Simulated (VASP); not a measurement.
Write the native input for VASP 6.6.1 that does the following.

- Task: single point
- Functional: PBEsol
- Potentials or basis: VASP PAW PBE potentials, release 64 (Ge_d)
- Cutoff: 520 eV
- k mesh: 12 × 12 × 8
- Occupations: gaussian, width 0.15 eV
- Spin: no spin polarisation
- Dipole correction: no
- Further INCAR settings: ALGO = Normal; EDIFF = 1e-06; NBANDS = 36

The structure of Ge lies in POSCAR:

```
Ge
1.0
    3.9969678642      0.0000000000      0.0000000000
   -1.9984839321      3.4614757085      0.0000000000
    0.0000000000      0.0000000000      6.5963651330
Ge
4
Direct
    0.6666666667      0.3333333333      0.0685968056
    0.3333333333      0.6666666667      0.5572269074
    0.6666666667      0.3333333333      0.4427730926
    0.3333333333      0.6666666667      0.9314031944
```

This cell differs from its parent crystal: atoms displaced along a vibrational mode.

One way to write it, as run:

INCAR

```
SYSTEM = Ge
PREC = Accurate
ENCUT = 520
EDIFF = 1E-6
ISMEAR = 0
SIGMA = 0.15
LREAL = .False.
LASPH = .True.
NELM = 80
ALGO = Normal
ISIF = 2
LWAVE = .False.
LCHARG = .False.
GGA = PS
NBANDS = 36
```

KPOINTS

```
regular mesh
0
Gamma
  12 12 8
  0 0 0
```

Potentials or basis: VASP PAW PBE potentials, release 64 (Ge_d).

Command:

```console
$ cat potpaw_PBE.64/Ge_d/POTCAR > POTCAR
$ mpirun -np 1 vasp_std > vasp.out
```

Results of the run:

The pressure is -0.1 GPa, the largest force is 0.466 eV/Å and the band gap on the k mesh is zero (bands 28 and 29 overlap by 0.07 eV).

Caveat: the cell differs from its parent crystal (atoms displaced along a vibrational mode); semilocal functionals underestimate gaps, and a narrow one can read as zero; the PAW data sets were made with another functional, which shifts forces and pressure a little.

It took 5 min on 1 thread of AMD EPYC 7R13 Processor (Zen 3), with other jobs on the host, peak memory 0.38 GiB.
